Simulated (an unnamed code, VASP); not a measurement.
**Two plane-wave programs on Li5NbO5**

```
CELL_PARAMETERS angstrom
2.82653 -4.59586 0.00158
2.82653 4.59586 0.00158
-2.23755 0.00000 8.66034
ATOMIC_POSITIONS crystal
Li 0.04793 0.70101 0.43986
Li 0.77338 0.54552 0.04322
Li 0.33159 0.66841 0.25000
Li 0.70101 0.04793 0.93986
Li 0.54552 0.77338 0.54322
Li 0.45448 0.22662 0.45678
Li 0.29899 0.95207 0.06014
Li 0.66841 0.33159 0.75000
Li 0.22662 0.45448 0.95678
Li 0.95207 0.29899 0.56014
Nb 0.91266 0.08734 0.25000
Nb 0.08734 0.91266 0.75000
O 0.98893 0.32798 0.10654
O 0.20163 0.42607 0.41231
O 0.32798 0.98893 0.60654
O 0.42607 0.20163 0.91231
O 0.11502 0.88498 0.25000
O 0.88498 0.11502 0.75000
O 0.57393 0.79837 0.08769
O 0.67202 0.01107 0.39346
O 0.79837 0.57393 0.58769
O 0.01107 0.67202 0.89346
```

Alike in both runs: functional PBEsol; k mesh 6 × 6 × 4; occupations gaussian, width 0.02 eV; no spin polarisation.

The unnamed code relaxed the structure, and its values are those at the end. VASP's run is a single point on that final structure, the one shown.

```csv
,VASP,unnamed code
version,VASP 6.6.1,unnamed code
potentials or method,"VASP PAW PBE potentials, release 64 (Li_sv, Nb_sv, O)","scalar-relativistic, plane waves, PAW"
plane-wave cutoff (eV),520,420
valence electrons in the cell,116,116
```

```csv
,VASP,unnamed code,unnamed code less VASP
gap on the k mesh at the Fermi level (eV),3.96,3.96,+0.003
least direct gap on the mesh (eV),4.02,4.02,0.000
rms of the force components (eV/Å),0.013,0.001,-0.0116
```

VASP's potentials were made for PBE, not for PBEsol.

Noted on VASP's run: the cutoff is under 1.25 times that of the potentials, so the pressure is a little rough.

Run times:

|  | unnamed code | VASP |
| --- | --- | --- |
| wall time | 51 s | not given |
| run on | 4 threads | 1 core |
| processor | Intel Xeon 6975P-C (Granite Rapids) | AMD EPYC 7R13 |
| launch command | `dft run input.yaml --threads 4 --pin off --max-ram 10240MiB --backend cpu --events-out ev --progress --plain --runs-dir out` | `mpirun -np 1 vasp_std > vasp.out` |

Each time is that of a single run on a shared host, so it is rough. The unnamed code's time covers its whole relaxation, of 6 steps. The unnamed code was a development build.
